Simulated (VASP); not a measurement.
Set up this calculation in VASP 6.6.1, as the native input.

| Property | Result |
| --- | --- |
| Task | relaxation of cell and atoms |
| Functional | PBE |
| Potentials or basis | VASP PAW PBE potentials, release 64 (Be, Cl) |
| Cutoff | 600 eV |
| k mesh | 12 × 12 × 8 |
| Occupations | gaussian, width 0.1 eV |
| Spin | no spin polarisation |
| Dipole correction | no |
| Further INCAR settings | ALGO = Normal; EDIFF = 1e-06; IBRION = 2; EDIFFG = -0.01; NSW = 100; ISIF = 3 |

The structure of Be2Cl lies in POSCAR:

```
Be2Cl
1.0
    5.0922971622     -1.5606182417      0.0000000000
    5.0922971622      1.5606182417      0.0000000000
   -1.3640430373      0.0000000000      5.2166381671
Be Cl
4 2
Direct
    0.2897298550      0.3234541983      0.1525670041
    0.3234541983      0.2897298550      0.6525670041
    0.6765458017      0.7102701450      0.3474329959
    0.7102701450      0.6765458017      0.8474329959
    0.2852711716      0.7147288284      0.2500000000
    0.7147288284      0.2852711716      0.7500000000
```

One way to write it, as run:

INCAR

```
ALGO = Normal
EDIFF = 1E-6
EDIFFG = -0.01
ENCUT = 600
GGA = PE
IBRION = 2
ISIF = 3
ISMEAR = 0
LASPH = True
LCHARG = False
LREAL = False
LWAVE = False
NELM = 80
NSW = 100
PREC = Accurate
SIGMA = 0.1
```

KPOINTS

```
k-points
0
Gamma
  12 12 8
```

Potentials or basis: VASP PAW PBE potentials, release 64 (Be, Cl).

Command:

```console
$ cat potpaw_PBE.64/Be/POTCAR potpaw_PBE.64/Cl/POTCAR > POTCAR
$ mpirun -np 1 vasp_std > vasp.out
```

It gave:

```yaml
Relaxed_volume: 13.84 Å³/atom
Relaxed_cell: a = 5.350 Å, b = 5.350 Å, c = 5.462 Å, α = 104.26°, β = 104.26°, γ = 33.34°
Space_group_after_relaxing_to_0.1_Å: C2/c (No. 15)
Energy_gained_by_relaxing: 1.6 meV/atom
Ionic_steps: 11
Pressure_after_relaxing: 0.0 GPa
Largest_force_after_relaxing: 0.006 eV/Å
Band_gap_on_the_k_mesh: zero (bands 11 and 12 overlap by 3.62 eV)
```

Wall time 40 min on 1 thread of Intel(R) Xeon(R) Platinum 8559C (Emerald Rapids), with other jobs on the host, peak memory 0.65 GiB.
